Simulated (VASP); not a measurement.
# Ta: single point with PBEsol

Ta:

```xyz
1
Lattice="2.7995 -0.0159 0.3928 -1.4135 2.4483 0.0000 1.7481 1.0093 2.8514" Properties=species:S:1:pos:R:3 pbc="T T T"
Ta    0.0000    0.0000    0.0000
```

```yaml
Program: VASP 6.6.1
Task: single point
Functional: PBEsol
Potentials_or_basis: VASP PAW PBE potentials, release 64 (Ta_pv)
Cutoff: 500 eV
k_mesh: 12 × 12 × 14
Occupations: gaussian, width 0.1 eV
Spin: no spin polarisation
```

| Item | Value |
| --- | --- |
| Pressure | 10.0 GPa |
| Band gap on the k mesh | zero (an odd number of electrons rules out a gap without spin polarisation) |

Stress tensor (GPa, compression positive):
```
 9.06 -9.94  0.44
-9.94 20.53  0.25
 0.44  0.25  0.29
```

Levels at points of the mesh, in eV from the Fermi level:
```tsv
k point	band 2	band 3	band 4	band 5	band 6	band 7	band 8	band 9
(0.00, 0.00, 0.00)	-33.16	-32.99	-8.36	-1.23	1.40	1.82	2.11	5.46
(0.50, 0.00, 0.00)	-34.18	-33.55	-4.61	-4.13	6.72	6.96	7.03	7.12
(0.00, 0.50, 0.00)	-33.61	-33.33	-4.80	-2.73	2.34	3.45	7.15	7.50
(0.00, 0.00, 0.50)	-33.24	-33.08	-5.01	0.40	0.44	1.27	3.78	7.53
(0.50, 0.00, 0.50)	-33.28	-33.13	-4.94	0.53	0.67	1.12	3.41	7.73
(0.00, 0.50, 0.50)	-33.61	-33.33	-4.80	-2.72	2.34	3.44	7.15	7.49
```

It took 84 s on 1 thread of Intel Xeon 8481C (shared host), peak memory 0.23 GiB.

Caveat: the stress differs along the axes, from 0 to 21 GPa; the PAW data sets were made with another functional, which shifts forces and pressure a little; spin-orbit coupling is left out, which moves the levels of the heavy elements.
